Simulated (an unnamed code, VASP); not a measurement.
One calculation of C, two programs

```
C
1.0
     5.05104    0.00000    0.00000
     0.00000    2.52552    0.00000
     0.00000    0.00000   20.85035
C
16
Direct
  0.88815 0.00084 0.35897
  0.61504 0.00084 0.35789
  0.51837 0.50082 0.39004
  0.98160 0.50082 0.39172
  0.25381 0.50081 0.42914
  0.74333 0.50081 0.44218
  0.74352 0.00080 0.48251
  0.25391 0.00081 0.47442
  0.49577 0.00080 0.52574
  0.00615 0.00080 0.51765
  0.00635 0.50080 0.55798
  0.49586 0.50080 0.57102
  0.76808 0.50078 0.60844
  0.23130 0.50079 0.61013
  0.13463 0.00077 0.64227
  0.86153 0.00077 0.64119
```

Alike in both runs: functional PBE; k mesh 6 × 10 × 1; occupations gaussian, width 0.03 eV; no spin polarisation.

The unnamed code relaxed the structure, and its values are those at the end. VASP's run is a single point on that final structure, the one shown.

|  | VASP | unnamed code |
| --- | --- | --- |
| version | VASP 6.6.1 | unnamed code |
| potentials or method | VASP PAW PBE potentials, release 64 (C) | scalar-relativistic, plane waves, PAW |
| plane-wave cutoff (eV) | 520 | 420 |
| valence electrons in the cell | 64 | 64 |

The unnamed code gave:

```
gap on the k mesh at the Fermi level (eV) : 1.20
least direct gap on the mesh (eV)         : 1.88
rms of the force components (eV/Å)        : 0.001
```

**Question.** What did VASP give for the same quantities?

**Answer.** gap on the k mesh at the Fermi level (eV): 1.21; least direct gap on the mesh (eV): 1.88; rms of the force components (eV/Å): 0.022.

The functional is the same, so the differences come from potentials, cutoffs and numerics. The unnamed code's warnings: displaced walk ended near start symmetry, relaxation start displaced, xc potential rough in thin density.

Run times:

- unnamed code: 40 s of wall time on 4 threads of an AMD EPYC 9R45 (Zen 5), started by `dft run input.yaml --threads 4 --pin off --max-ram 10240MiB --backend cpu --events-out ev --progress --plain --runs-dir out`.

Each time is that of a single run on a host shared with other jobs, which can slow it. The unnamed code's time covers its whole relaxation, of 10 steps. The unnamed code was a development build.
